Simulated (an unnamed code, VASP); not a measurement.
# One calculation of Ce, two programs

```
Ce
1.0
     0.00000    2.26493    2.26493
     2.26493    0.00000    2.26493
     2.26493    2.26493    0.00000
Ce
1
Direct
  0.00000 0.00000 0.00000
```

Alike in both runs: task single point; functional LDA; k mesh 13 × 13 × 13; occupations fermi-dirac, width 0.1 eV; no spin polarisation.

|  | VASP | unnamed code |
| --- | --- | --- |
| version | VASP 6.6.1 | unnamed code |
| potentials or method | VASP PAW LDA potentials, release 64 (Ce) | plane waves (420 eV) with PAW, scalar-relativistic |
| plane-wave cutoff (eV) | 500 | 420 |
| valence electrons in the cell | 12 | 12 |

The unnamed code gave:

```
pressure (GPa) : 0.0
```

Q: Which values does VASP return?

A: Pressure (GPa): -0.6.

The unnamed code warns that its potentials were made for another functional, while VASP's fit it. LDA's correlation is that of Perdew and Zunger in VASP and of Perdew and Wang (1992) in the unnamed code.

Spin-orbit coupling is off throughout.

How long it took:

- unnamed code: 1.1 s of wall time on 2 threads of an Arm Neoverse V1, started by `dft run input.yaml --threads 2 --pin off --max-ram 5120MiB --backend cpu --events-out ev --progress --plain --runs-dir out`.

Each time is that of a single run on a host shared with other jobs, which can slow it. A run may also have computed things that aren't shown. The unnamed code was a development build. These times show the scale of the cost.
